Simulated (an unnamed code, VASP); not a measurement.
**Two plane-wave programs on BaP**

Contents of INCAR:

```
PREC = Accurate
ENCUT = 600
EDIFF = 1E-6
ISMEAR = 0
SIGMA = 0.1
LREAL = F
LASPH = T
NELM = 100
ALGO = Normal
ISIF = 3
LWAVE = F
LCHARG = F
GGA = PE
IBRION = 2
NSW = 90
EDIFFG = -0.04
```

KPOINTS

```
regular mesh
0
Gamma
  6 6 4
```

Contents of POSCAR:

```
BaP
1.0
    5.0281023100      0.0000000000      0.0000000000
   -2.5140511500      4.3544643300      0.0000000000
    0.0000000000      0.0000000000      5.1172822900
Ba P
1 1
Direct
    0.0000000000      0.0000000000      0.0000000000
    0.0000000000      0.0000000000      0.5000000000
```

Input for the unnamed code:

```yaml
crystal:
  lattice:
    - [5.02810231, 0.0, 0.0]
    - [-2.51405115, 4.35446433, 0.0]
    - [0.0, 0.0, 5.11728229]
  atoms:
    - { symbol: Ba, position: [0.0, 0.0, 0.0] }
    - { symbol: P, position: [0.0, 0.0, 0.5] }
basis:
  ecutwfc: 420
kpoints:
  mp_grid: { grid: [6, 6, 4] }
hamiltonian:
  xc: pbe
scf:
  occupations: { method: gaussian, width: 0.1 }
  lower_state_search: "off"
output:
  forces: true
  stress: true
  eigenvalues: true
relax:
  adjacent_minimum: "off"
  f_tol: 0.04
  max_steps: 70
  cell: { stress_tol: 0.4 }
```

Alike in both runs: task relaxation of cell and atoms; functional PBE; k mesh 6 × 6 × 4; occupations gaussian, width 0.1 eV; no spin polarisation.

|  | VASP | unnamed code |
| --- | --- | --- |
| version | VASP 6.6.1 | unnamed code |
| potentials or method | VASP PAW PBE potentials, release 64 (Ba_sv, P), cutoff 600 eV | scalar-relativistic, plane waves, PAW |
| valence electrons in the cell | 15 | 15 |

VASP gave:

- gap on the k mesh at the Fermi level, each at its own relaxed structure (eV): none
- relaxed volume (Å³/atom): 149.27
- relaxed length of the cell vector where the two differ most in proportion (Å): 7.766

Task: What did the unnamed code give for the same quantities?

Result: gap on the k mesh at the Fermi level, each at its own relaxed structure (eV): none; relaxed volume (Å³/atom): 86.49; relaxed length of the cell vector where the two differ most in proportion (Å): 5.951.

A gap of «none» marks a metal or a gap that the smearing closes. One of these differences is far larger than is usual between the two programs; its cause wasn't traced.

Spin-orbit coupling is off throughout. Noted on VASP's run: the volume moved by over 15 %.

Cost of the runs:

|  | unnamed code | VASP |
| --- | --- | --- |
| wall time | 41 s | not given |
| run on | 1 thread | 1 core |
| processor | Arm Neoverse N1 | virtual AMD Turin |
| launch command | `dft run input.yaml --threads 1 --pin off --max-ram 2560MiB --backend cpu --events-out ev --progress --plain --runs-dir out` | `mpirun -np 1 vasp_std > vasp.out` |

Each run was timed once on a host shared with other jobs, which can slow it. The unnamed code's time covers its whole relaxation, of 8 steps. The unnamed code was a development build.
